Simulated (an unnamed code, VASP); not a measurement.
Two plane-wave programs on RbCaPdC6N6

```
Rb Ca Pd C N
1.0
     0.00000    5.69700    5.69700
     5.69700    0.00000    5.69700
     5.69700    5.69700    0.00000
Rb Ca Pd C N
1 1 1 6 6
Direct
  0.75000 0.75000 0.75000
  0.50000 0.50000 0.50000
  0.00000 0.00000 0.00000
  0.81580 0.18420 0.18420
  0.18420 0.18420 0.81580
  0.81580 0.18420 0.81580
  0.18420 0.81580 0.81580
  0.81580 0.81580 0.18420
  0.18420 0.81580 0.18420
  0.71335 0.28665 0.28665
  0.28665 0.28665 0.71335
  0.71335 0.28665 0.71335
  0.28665 0.71335 0.71335
  0.71335 0.71335 0.28665
  0.28665 0.71335 0.28665
```

Alike in both runs: functional PBE; k mesh 4 × 4 × 4; occupations gaussian, width 0.1 eV; collinear spin.

The unnamed code relaxed the structure, and its values are those at the end. VASP's run is a single point on that final structure, the one shown.

|  | VASP | unnamed code |
| --- | --- | --- |
| version | VASP 6.6.1 | unnamed code |
| potentials or method | VASP PAW PBE potentials, release 64 (Rb_sv, Ca_sv, Pd, C, N) | scalar-relativistic, plane waves, PAW |
| plane-wave cutoff (eV) | 600 | 420 |
| valence electrons in the cell | 83 | 91 |

VASP gave:

* gap on the k mesh at the Fermi level (eV): none
* pressure (GPa): 0.5
* rms of the force components (eV/Å): 0.198
* net moment per atom (μB): 0.07
* size of the moment on the site where the two differ most (μB): 0.06

Question: What did the unnamed code give for the same quantities?

Answer: gap on the k mesh at the Fermi level (eV): none; pressure (GPa): 0.2; rms of the force components (eV/Å): 0.007; net moment per atom (μB): 0.07; size of the moment on the site where the two differ most (μB): 0.03.

Site moments also hang on the region over which each program counts them. A gap of «none» marks a metal or a gap that the smearing closes. One of these differences is far larger than is usual between the two programs; its cause wasn't traced. VASP's potentials hold 83 valence electrons a cell and the unnamed code's 91, so a difference there can come from the potentials and not from the codes.

Noted on VASP's run: the standard files for N, O and F lose accuracy on very short bonds.

Cost of the runs:

- unnamed code: 176 s of wall time on 1 thread of an Intel Xeon Platinum 8488C (Sapphire Rapids), started by `dft run input.yaml --threads 1 --pin off --max-ram 2560MiB --backend cpu --events-out ev --progress --plain --runs-dir out`.

Each run was timed once on a host shared with other jobs, which can slow it. The unnamed code's time covers its whole relaxation, of 7 steps. The unnamed code was a development build.
